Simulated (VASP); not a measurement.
Te, 2 atoms in the cell. Symmetry: P6_3/mmc, No. 194, hexagonal system. Conventional cell: a = 4.111 Å, b = 4.111 Å, c = 4.409 Å, α = 90.00°, β = 90.00°, γ = 120.00°. Te (site symmetry -6m2) has 14 Te at 3.24 to 4.41 Å within 4.5 Å. This isn't the form of Te at room conditions, which is trigonal, of chains.

| Quantity | Value |
| --- | --- |
| Program | VASP 6.6.1 |
| Task | single point |
| Functional | revPBE |
| Potentials or basis | VASP PAW PBE potentials, release 64 (Te) |
| Cutoff | 520 eV |
| k mesh | 11 × 11 × 6 |
| Occupations | fermi-dirac, width 0.1 eV |
| Spin | no spin polarisation |
| Dipole correction | no |
| Further INCAR settings | ALGO = Normal; EDIFF = 1e-07; NBANDS = 13 |

Potentials or basis: VASP PAW PBE potentials, release 64 (Te).

Launch:

```console
$ cat potpaw_PBE.64/Te/POTCAR > POTCAR
$ mpirun -np 1 vasp_std > vasp.out
```

Hardware: 1 thread of Intel(R) Xeon(R) 6975P-C (Granite Rapids), on a shared host.

**Question.** Estimate the wall time of this run.

**Answer.** It took 22 s on 1 thread of Intel(R) Xeon(R) 6975P-C (Granite Rapids), with other jobs on the host, peak memory 0.2 GiB. Counts: scf iterations 14, k points 64.
